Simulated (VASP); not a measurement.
Write the native input for VASP 6.6.1 that does the following.

```
Task                   : single point
Functional             : r2SCAN
Potentials or basis    : VASP PAW PBE potentials, release 64 (Cd)
Cutoff                 : 520 eV
k mesh                 : 8 × 8 × 12
Occupations            : fermi-dirac, width 0.1 eV
Spin                   : no spin polarisation
Dipole correction      : no
Further INCAR settings : ALGO = Normal; EDIFF = 1e-06; NBANDS = 25
```

Cd:

```xyz
3
Lattice="4.9120 0.0000 0.0000 -2.4560 4.2539 0.0000 0.0000 0.0000 2.9550" Properties=species:S:1:pos:R:3 pbc="T T T"
Cd    2.4560    4.2539    0.0000
Cd    0.0000    2.8359    1.4775
Cd    2.4560    1.4180    1.4775
```

This isn't the form of Cd at room conditions, which is hcp.

The input as run:

POSCAR

```
Cd
1.0
    4.9119999931      0.0000000000      0.0000000000
   -2.4559999966      4.2539167774      0.0000000000
    0.0000000000      0.0000000000      2.9550423590
Cd
3
Direct
    1.0000000000      1.0000000000      0.0000000000
    0.3333333333      0.6666666667      0.5000000000
    0.6666666667      0.3333333333      0.5000000000
```

INCAR.step1

```
SYSTEM = Cd
PREC = Accurate ; ENCUT = 520
ISMEAR = -1 ; SIGMA = 0.1
LREAL = .False. ; LASPH = .True.
NELM = 60 ; NBANDS = 25
GGA = PE ; ALGO = Normal
EDIFF = 1E-4 ; LWAVE = .True.
LCHARG = .False.
```

INCAR.step2

```
SYSTEM = Cd
PREC = Accurate ; ENCUT = 520
EDIFF = 1E-6 ; ISMEAR = -1
SIGMA = 0.1 ; LREAL = .False.
LASPH = .True. ; NELM = 60
ALGO = Normal ; ISIF = 2
LWAVE = .False. ; LCHARG = .False.
METAGGA = R2SCAN ; LMIXTAU = .True.
NBANDS = 25 ; ISTART = 1
```

KPOINTS

```
regular mesh
0
Gamma
  8 8 12
  0 0 0
```

Potentials or basis: VASP PAW PBE potentials, release 64 (Cd).

Run with:

```bash
$ cat potpaw_PBE.64/Cd/POTCAR > POTCAR
$ cp INCAR.step1 INCAR
$ mpirun -np 1 vasp_std > vasp.out
$ cp INCAR.step2 INCAR
$ mpirun -np 1 vasp_std > vasp.out
```

It gave:

```
Pressure               : 5.5 GPa
Band gap on the k mesh : zero (bands 18 and 19 overlap by 4.65 eV)
```

Caveat: the cell stands under pressure; the PAW data sets were made with another functional, which shifts forces and pressure a little.

Wall time 4.4 min on 1 thread of Intel(R) Xeon(R) Platinum 8488C (Sapphire Rapids), with other jobs on the host, peak memory 0.24 GiB.
